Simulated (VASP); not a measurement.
Wanted: the native input for a VASP 6.6.1 run.

| Item | Value |
| --- | --- |
| Task | single point |
| Functional | PBE |
| Potentials or basis | VASP PAW PBE potentials, release 64 (Pb_d, O) |
| Cutoff | 520 eV |
| k mesh | 12 × 12 × 4 |
| Occupations | fermi-dirac, width 0.02 eV |
| Spin | no spin polarisation |
| Dipole correction | no |
| Further INCAR settings | ALGO = Normal; EDIFF = 1e-07; NBANDS = 28 |

The structure of PbO lies in POSCAR:

```
PbO
1.0
    4.1983844624      0.0000000000      0.0000000000
   -2.0991922312      3.6359075993      0.0000000000
    0.0000000000      0.0000000000      5.8555812354
Pb O
2 2
Direct
    0.3333333333      0.6666666667     -0.0141857210
    0.6666666667      0.3333333333      0.4858142790
    0.3333333333      0.6666666667      0.3891857210
    0.6666666667      0.3333333333      0.8891857210
```

These files were run (other wordings do the same):

INCAR

```
SYSTEM = PbO
PREC     = Accurate       ! precision mode
ENCUT    = 520            ! plane-wave cutoff, eV
EDIFF    = 1E-7           ! SCF threshold, eV
ISMEAR   = -1             ! smearing method
SIGMA    = 0.02           ! smearing width, eV
LREAL    = .False.        ! projectors in reciprocal space
LASPH    = .True.         ! aspherical terms in the spheres
NELM     = 80             ! most SCF steps
ALGO     = Normal         ! electronic algorithm
ISIF     = 2              ! what is computed and relaxed
LWAVE    = .False.        ! write WAVECAR
LCHARG   = .True.         ! write CHGCAR
GGA      = PE             ! functional
LELF     = .True.         ! ELF
LVHAR    = .True.       
NBANDS   = 28             ! bands
```

KPOINTS

```
regular mesh
0
Gamma
  12 12 4
  0 0 0
```

Potentials or basis: VASP PAW PBE potentials, release 64 (Pb_d, O).

Command:

```console
$ cat potpaw_PBE.64/Pb_d/POTCAR potpaw_PBE.64/O/POTCAR > POTCAR
$ mpirun -np 1 vasp_std > vasp.out
```

Results of the run:

* Pressure: 0.0 GPa
* Largest force: 0.012 eV/Å
* Band gap on the k mesh: 1.98 eV (least direct gap 2.30 eV)

Caveat: the structure was generated, so it needn't be the stable form of PbO; spin-orbit coupling is left out, which moves the levels of the heavy elements.

Wall time 3.1 min on 1 thread of Intel(R) Xeon(R) Platinum 8259CL CPU @ 2.50GHz (Skylake/Cascade Lake), on a shared host, peak memory 0.28 GiB.
